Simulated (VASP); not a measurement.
# NbB17N18 (a cell with a defect) in VASP: settings compared, part 3 of 3

VASP 6.6.1. Earlier steps stand in the parts before.

### Step 4. Single point, PBE

File INCAR:

```
ALGO = Normal
EDIFF = 1E-6
ENCUT = 520
GGA = PE
GGA_COMPAT = False
ISIF = 2
ISMEAR = -1
LASPH = True
LCHARG = False
LREAL = Auto
LWAVE = False
NBANDS = 101
NELM = 120
PREC = Accurate
SIGMA = 0.01
```

File KPOINTS:

```
k-points
0
Gamma
  1 1 1
```

File POSCAR:

```
NbB17N18
1.0
    7.4650312844      0.0000000000      0.0000000000
   -3.7325156422      6.4649067324      0.0000000000
    0.0000000000      0.0000000000      6.4954828762
B N Nb
17 18 1
Direct
    0.1204474394      0.2316601063      0.2561989700
    0.2138516261      0.0985247788      0.7479526035
    0.1213594191      0.5667335022      0.2457902342
    0.2070528050      0.4315717347      0.7248854097
    0.1219900238      0.9008089121      0.2435855699
    0.2119812719      0.7661344550      0.7168267505
    0.4550217474      0.2344904192      0.2404696048
    0.5443366165      0.0974993926      0.7415127901
    0.4540857426      0.5689917846      0.2836282317
    0.4551975214      0.9010257117      0.2450708881
    0.5433799281      0.7686730680      0.7183459595
    0.7877290556      0.2321978381      0.2514539687
    0.8788305441      0.0983951913      0.7367174098
    0.7902543298      0.5684947229      0.2624747279
    0.8815427761      0.4312598278      0.7303352331
    0.7894407343      0.9015508796      0.2567181140
    0.8816833896      0.7670844782      0.7309718532
    0.1010198947      0.2093755998      0.7432136564
    0.2301898757      0.1213832119      0.2497191805
    0.1007154438      0.5435586794      0.7119741698
    0.2328376521      0.4555865863      0.2581736483
    0.1024846283      0.8774863500      0.7277386969
    0.2317636204      0.7882410850      0.2364352840
    0.4306096867      0.1967200755      0.7809628995
    0.5663256684      0.1209961908      0.2450832955
    0.4248261167      0.5496980250      0.7321735048
    0.5662916855      0.4562678777      0.2883432051
    0.4342860652      0.8786835622      0.7092361746
    0.5660456200      0.7892293927      0.2572040028
    0.7685429686      0.2094442924      0.7378157977
    0.8989377550      0.1229075015      0.2536714177
    0.7811542855      0.5474838878      0.7462643654
    0.8987939547      0.4548513008      0.2488127702
    0.7670524403      0.8755513780      0.7334977854
    0.8992649059      0.7905774107      0.2522913280
    0.5524067197      0.4611845772      0.9378049985
```

Potentials or basis: VASP PAW PBE potentials, release 64 (B, N, Nb_sv).

The run is started by

```console
cat potpaw_PBE.64/B/POTCAR potpaw_PBE.64/N/POTCAR potpaw_PBE.64/Nb_sv/POTCAR > POTCAR
mpirun -np 1 vasp_gam > vasp.out
```

OUTCAR:

```text
EDIFF = 1E-6
   ENCUT = 520
   GGA = PE
   ISIF = 2
   ISMEAR = -1
   LASPH = True
   LREAL = Auto
   NELM = 120
   PREC = Accurate

 ion  position               nearest neighbor table
   1  0.120  0.232  0.256-  19 1.42  31 1.43  21 1.45
   2  0.214  0.099  0.748-  24 1.42  22 1.44  18 1.45
   3  0.121  0.567  0.246-  23 1.43  33 1.44  21 1.44
   4  0.207  0.432  0.725-  26 1.41  20 1.41  18 1.44
   5  0.122  0.901  0.244-  19 1.43  23 1.44  35 1.44
   6  0.212  0.766  0.717-  22 1.43  28 1.44  20 1.44
   7  0.455  0.234  0.240-  25 1.45  19 1.45  27 1.47  36 2.45
   8  0.544  0.097  0.742-  24 1.40  28 1.43  30 1.45
   9  0.454  0.569  0.284-  29 1.43  21 1.44  27 1.45
  10  0.455  0.901  0.245-  25 1.42  29 1.44  23 1.45
  11  0.543  0.769  0.718-  28 1.42  26 1.42  34 1.45
  12  0.788  0.232  0.251-  31 1.43  25 1.43  33 1.44
  13  0.879  0.098  0.737-  30 1.43  18 1.44  34 1.44
[... 11 lines left out ...]
  25  0.566  0.121  0.245-  10 1.42  12 1.43   7 1.45
  26  0.425  0.550  0.732-   4 1.41  11 1.42  36 1.94
  27  0.566  0.456  0.288-   9 1.45  14 1.46   7 1.47  36 2.28
  28  0.434  0.879  0.709-  11 1.42   8 1.43   6 1.44
  29  0.566  0.789  0.257-   9 1.43  10 1.44  16 1.44
  30  0.769  0.209  0.738-  13 1.43  15 1.43   8 1.45
  31  0.899  0.123  0.254-  12 1.43  16 1.43   1 1.43
  32  0.781  0.547  0.746-  15 1.41  17 1.42  36 1.94
  33  0.899  0.455  0.249-   3 1.44  14 1.44  12 1.44
  34  0.767  0.876  0.733-  13 1.44  17 1.44  11 1.45
  35  0.899  0.791  0.252-  16 1.43  14 1.44   5 1.44
  36  0.552  0.461  0.938-  26 1.94  32 1.94  24 1.99  27 2.28   7 2.45

  LATTYP: Found a hexagonal cell.
 ALAT       =     7.4650312844
 C/A-ratio  =     0.8701213202

  Lattice vectors:

 A1 = (   7.4650312844,   0.0000000000,   0.0000000000)
 A2 = (  -3.7325156422,   6.4649067324,   0.0000000000)
 A3 = (   0.0000000000,   0.0000000000,   6.4954828762)

Analysis of symmetry for initial positions (statically):
=====================================================================
 Subroutine PRICEL returns:
 Original cell was already a primitive cell.

 Routine SETGRP: Setting up the symmetry group for a
 hexagonal supercell.

 Subroutine GETGRP returns: Found  1 space group operations
 (whereof  1 operations were pure point group operations)
 out of a pool of 24 trial point group operations.

The static configuration has the point symmetry C_1 .

Analysis of symmetry for dynamics (positions and initial velocities):
=====================================================================
 Subroutine PRICEL returns:
 Original cell was already a primitive cell.

 Routine SETGRP: Setting up the symmetry group for a
 hexagonal supercell.

 Subroutine GETGRP returns: Found  1 space group operations
 (whereof  1 operations were pure point group operations)
 out of a pool of 24 trial point group operations.

The dynamic configuration has the point symmetry C_1 .

 Subroutine INISYM returns: Found  1 space group operations
 (whereof  1 operations are pure point group operations),
 and found     1 'primitive' translations

----------------------------------------------------------------------------------------

                                     Primitive cell

  volume of cell :     313.4768

  direct lattice vectors                    reciprocal lattice vectors
[... 100 lines left out ...]
     0.154681273  0.154681273  0.153953142

  Shift w.r.t. Gamma in fractional coordinates (k-lattice)
     0.000000000  0.000000000  0.000000000

 Subroutine IBZKPT returns following result:
 ===========================================

 Found      1 irreducible k-points:

 Following reciprocal coordinates:
            Coordinates               Weight
  0.000000  0.000000  0.000000      1.000000
   k-points           NKPTS =      1   k-points in BZ     NKDIM =      1   number of bands    NBANDS=    101
   number of dos      NEDOS =    301   number of ions     NIONS =     36
   total plane-waves  NPLWV = 150528
   dimension x,y,z NGX =    56 NGY =   56 NGZ =   48
   dimension x,y,z NGXF=   112 NGYF=  112 NGZF=   96
   ions per type =              17  18   1
   NGX,Y,Z   is equivalent  to a cutoff of  12.47, 12.47, 12.29 a.u.
   NGXF,Y,Z  is equivalent  to a cutoff of  24.94, 24.94, 24.57 a.u.
 SYSTEM =  unknown system
   PREC   = accura    normal or accurate (medium, high low for compatibility)
   ISTART =      0    job   : 0-new  1-cont  2-samecut
   ICHARG =      2    charge: 1-file 2-atom 10-const
   ISPIN  =      1    spin polarized calculation?
   LNONCOLLINEAR =      F non collinear calculations
   LSORBIT =      F    spin-orbit coupling
   LASPH  =      T    aspherical Exc in radial PAW
   ENCUT  =  520.0 eV  38.22 Ry    6.18 a.u.  13.88 13.88 12.08*2*pi/ulx,y,z
   NELM   =    120;   NELMIN=  2; NELMDL= -5     # of ELM steps
   EDIFF  = 0.1E-05   stopping-criterion for ELM
   LREAL  =      T    real-space projection
   EDIFFG = 0.1E-04   stopping-criterion for IOM
   NSW    =      0    number of steps for IOM
   IBRION =     -1    ionic relax: 0-MD 1-quasi-New 2-CG
   NFREE  =      0    steps in history (QN), initial steepest desc. (CG)
   ISIF   =      2    stress and relaxation
   ISYM   =      2    0-nonsym 1-usesym 2-fastsym
   POTIM  = 0.5000    time-step for ionic-motion
   TEBEG  =    0.0;   TEEND  =   0.0 temperature during run
   PSTRESS=    0.0 pullay stress
   NELECT =     154.0000    total number of electrons
   NUPDOWN=      -1.0000    fix difference up-down
   EMIN   =  10.00;   EMAX   =-10.00  energy-range for DOS
   EFERMI =   0.00;   METHOD = LEGACY
   ISMEAR =    -1;   SIGMA  =   0.01  broadening in eV -4-tet -1-fermi 0-gaus
   EFERMI_NEDOS =   21; number of points for ismear=-14 and -15
   IALGO  =     38    algorithm
   IMIX   =      4    mixing-type and parameters
     AMIX     =   0.40;   BMIX     =  1.00
     AMIX_MAG =   1.60;   BMIX_MAG =  1.00
  volume/ion in A,a.u.               =       8.71        58.76
  Fermi-wavevector in a.u.,A,eV,Ry     =   1.291754  2.441062 22.703083  1.668629
  Thomas-Fermi vector in A             =   2.423505
   LORBIT       =      0    0 simple, 1 ext, 2 COOP (PROOUT), +10 PAW based schemes
   GGA     = PE    functional components
[... 5 lines left out ...]
 non-spin polarized calculation
  energy-cutoff  :      520.00
  volume of cell :      313.48
 maximum number of plane-waves:      4207
 NGX is ok and might be reduce to    54

 number of electron     153.9999998 magnetization

 Free energy of the ion-electron system (eV)
  ---------------------------------------------------
  ext. energy  EPLUGINS =         0.00000000
  ---------------------------------------------------
  free energy    TOTEN  =      -310.49717136 eV

  energy without entropy =     -310.48264938  energy(sigma->0) =     -310.48991037

 E-fermi :   6.1833     XC(G=0): -10.5039

 val. band max:        6.1632245078   @ k =   0.0000   0.0000   0.0000
 cond. band min:       6.2034423920   @ k =   0.0000   0.0000   0.0000
 fundamental gap:      0.0402178842
 Fermi energy:         6.1833334499

 k-point     1 :       0.0000    0.0000    0.0000
  band No.  band energies     occupation
      1     -49.7160      2.00000
      2     -26.3050      2.00000
      3     -26.0346      2.00000
      4     -25.7595      2.00000
      5     -14.8087      2.00000
      6     -14.1308      2.00000
[... 81 lines left out ...]
     88      10.1413      0.00000
     89      10.2072      0.00000
 [bands above 89 left out]

------------------------ aborting loop because EDIFF is reached ----------------------------------------

  FORCE on cell =-STRESS in cart. coord.  units (eV):
  Direction    XX          YY          ZZ          XY          YZ          ZX
  --------------------------------------------------------------------------------------
  -------------------------------------------------------------------------------------
  Total       35.5125606     32.5272585     15.3214743     -0.0056368      0.6223492     -0.2842392
  in kB      181.5044311    166.2465743     78.3079403     -0.0288097      3.1808220     -1.4527445
  external PRESSURE =     142.0196486 kB  Pullay stress =       0.0000000 kB

 VOLUME and BASIS-vectors are now :
 -----------------------------------------------------------------------------
  energy-cutoff  :      520.00
  volume of cell :      313.48
      direct lattice vectors                 reciprocal lattice vectors
     7.465031284  0.000000000  0.000000000     0.133957911  0.077340636  0.000000000
    -3.732515642  6.464906732  0.000000000     0.000000000  0.154681273  0.000000000
     0.000000000  0.000000000  6.495482876     0.000000000  0.000000000  0.153953142

 POSITION                                       TOTAL-FORCE (eV/Angst)
 -----------------------------------------------------------------------------------
      0.03447      1.49766      1.66414         0.004661      0.102077      0.016877
      1.22866      0.63695      4.85831         0.360842     -0.086627      0.079808
     -1.20939      3.66388      1.59653        -0.115723      0.076434      0.013304
     -0.06519      2.79007      4.70848         0.163732     -0.090991      0.096282
     -2.45162      5.82365      1.58221         0.072482     -0.018555      0.015979
     -1.27716      4.95299      4.65614         0.198405      0.011657     -0.157946
[... 28 lines left out ...]
      3.76220      5.11101      1.63875        -0.035724     -0.141717      0.159702
      2.40235      2.98152      6.09150         0.632989     -0.965777     -0.279774
 -----------------------------------------------------------------------------------
    total drift:                               -0.003855     -0.007976      0.000773

  FREE ENERGIE OF THE ION-ELECTRON SYSTEM (eV)
  ---------------------------------------------------
  free  energy   TOTEN  =      -310.4971713593 eV

  energy  without entropy=     -310.4826493797  energy(sigma->0) =     -310.48991037
```

It took 60 s on 1 thread of Intel Xeon 8481C, shared host; peak memory 0.36 GiB.

Results:

```yaml
Free_energy: -310.4972 eV
Pressure: 14.2 GPa
Largest_force: 1.188 eV/Å
```

Forces in eV/Å, atoms in the order of the input:
```
B    0.005  0.102  0.017
B    0.361 -0.087  0.080
B   -0.116  0.076  0.013
B    0.164 -0.091  0.096
B    0.072 -0.019  0.016
B    0.198  0.012 -0.158
B   -0.076 -0.134 -0.273
B    0.001  0.048  0.068
B   -0.175 -0.032 -0.317
B   -0.408 -0.071 -0.022
B    0.101 -0.171  0.122
B   -0.273  0.042 -0.027
B    0.196 -0.163 -0.056
B   -0.018  0.020 -0.114
B    0.102 -0.057  0.128
B   -0.148  0.002 -0.052
B    0.159 -0.121  0.068
N   -0.211  0.150 -0.007
N    0.107  0.127  0.022
N   -0.098  0.020 -0.315
N    0.086 -0.052  0.093
N   -0.165  0.145 -0.450
N    0.187  0.110  0.021
N   -0.494 -0.301  0.302
N   -0.058  0.222 -0.043
N   -0.356  0.552  0.174
N    0.034  0.160  0.128
N   -0.155 -0.115 -0.173
N    0.285 -0.101  0.265
N   -0.063  0.054  0.104
N    0.215 -0.262  0.033
N    0.042  0.651  0.464
N   -0.030  0.136 -0.039
N   -0.068  0.254 -0.046
N   -0.036 -0.142  0.160
Nb   0.633 -0.966 -0.280
```

Levels at points of the mesh, in eV from the Fermi level:
```csv
k point,band 74,band 75,band 76,band 77,band 78,band 79,band 80,band 81
"(0.00, 0.00, 0.00)",-3.19,-2.82,-2.73,-0.02,0.02,1.00,1.54,1.78
```

Caveat: the k points lie up to 0.97 Å⁻¹ apart, too coarse for converged energies, forces and pressures.

### Step 5. The runs side by side

```csv
level,potentials or basis,k mesh,smearing,gap on the mesh (eV),pressure (GPa),largest force (eV/Å)
LDA,"VASP PAW LDA potentials, release 64 (B, N, Nb_sv)","1 × 1 × 1, shifted",fermi-dirac 0.01 eV,0.20,5.1,0.56
PBE,"VASP PAW PBE potentials, release 64 (B, N, Nb_sv)","1 × 1 × 1, shifted",gaussian 0.01 eV,0.20,13.6,0.51
PBE,"VASP PAW PBE potentials, release 64 (B, N, Nb_sv)",1 × 1 × 1,fermi-dirac 0.01 eV,-,14.2,1.19
```

Alike in all rows: task single point; no spin polarisation; cell as given; cutoff (eV) 520.

Caveats: some runs use coarse meshes.

Total energies depend on the potentials used, so only differences within one code and one set of settings carry meaning.
